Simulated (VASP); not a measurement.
Runs of VASP 6.6.1 on SnSe. The structure is that of space group Fm-3m (No. 225), or close to it. The cells are those of the table. 

| cell | gap on the mesh (eV) | pressure (GPa) |
| --- | --- | --- |
| a = 4.214, b = 4.214, c = 4.257 Å, angles 59.7, 59.7, 60.7°, 2 atoms | 0.46 | -2.2 |
| a = 4.321, b = 4.321, c = 4.257 Å, angles 60.5, 60.5, 59.0°, 2 atoms | (c) | -4.4 |
| a = 4.193, b = 4.193, c = 4.129 Å, angles 60.5, 60.5, 59.0°, 2 atoms | (b) | 0.1 |
| a = 4.236, b = 4.236, c = 4.257 Å, angles 59.8, 59.8, 60.3°, 2 atoms | (a) | -2.7 |

Alike in all rows: task electric field gradients; level LDA; potentials or basis VASP PAW LDA potentials, release 64 (Sn_d, Se); no spin polarisation; k mesh 9 × 9 × 9; cutoff (eV) 400; smearing fermi-dirac 0.02 eV.

Q: Fill in the values left out.

A: (a) 0.51; (b) 0.28; (c) 0.50.

Caveats: semilocal functionals underestimate gaps, and a narrow one can read as zero; spin-orbit coupling is left out, which moves the levels of the heavy elements; the cell stands under tension (at least some runs).

A k mesh can miss the band edges, and the runs leave out spin-orbit coupling on Se, Sn.

Time and hardware: 4 timed runs behind this (inputs of 2 atoms) needed 20 to 53 s of wall time each, on one MPI rank of Intel Xeon (Emerald Rapids) or Intel Xeon 8481C. Launch command: `mpirun -np 1 vasp_std > vasp.out`. The hosts were shared, so the times are rough.
